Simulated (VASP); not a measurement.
Input of a VASP 6.6.1 run:

INCAR

```
SYSTEM = BaTiO3
  ALGO = Normal
  EDIFF = 1E-6
  ENCUT = 1340
  GGA = PE
  GGA_COMPAT = .False.
  ISIF = 2
  ISMEAR = 0
  LASPH = .True.
  LCHARG = .False.
  LREAL = .False.
  LWAVE = .False.
  NBANDS = 28
  NELM = 120
  PREC = Accurate
  SIGMA = 0.05
```

KPOINTS

```
k-points
0
Gamma
  6 6 6
  0 0 0
```

File POSCAR:

```
BaTiO3
1.0
    4.0192318615      0.0000000000      0.0000000000
    0.0000000000      4.0192318615      0.0000000000
    0.0000000000      0.0000000000      4.0192813204
Ba Ti O
1 1 3
Direct
    0.0000000000      0.0000000000      0.0000000000
    0.5000000000      0.5000000000      0.5000000000
    0.5000000000      0.5000000000      0.0000000000
    0.5000000000      0.0000000000      0.5000000000
    0.0000000000      0.5000000000      0.5000000000
```

Potentials or basis: VASP PAW PBE potentials, release 64 (Ba_sv, Ti_sv, O_h).

Run with:

```console
$ cat potpaw_PBE.64/Ba_sv/POTCAR potpaw_PBE.64/Ti_sv/POTCAR potpaw_PBE.64/O_h/POTCAR > POTCAR
$ mpirun -np 1 vasp_std > vasp.out
```

(1) Estimate the band gap on the k mesh.

(2) Estimate the pressure.

Results:

(1) 1.72 eV (least direct gap 1.88 eV).

(2) 1.6 GPa.

Caveat: spin-orbit coupling is left out, which moves the levels of the heavy elements.

Time and hardware: the PBE single point behind this (5 atoms in its input) took 4.4 min on one MPI rank of Intel Xeon Platinum 8259CL (Skylake/Cascade Lake). The host was shared with other jobs.
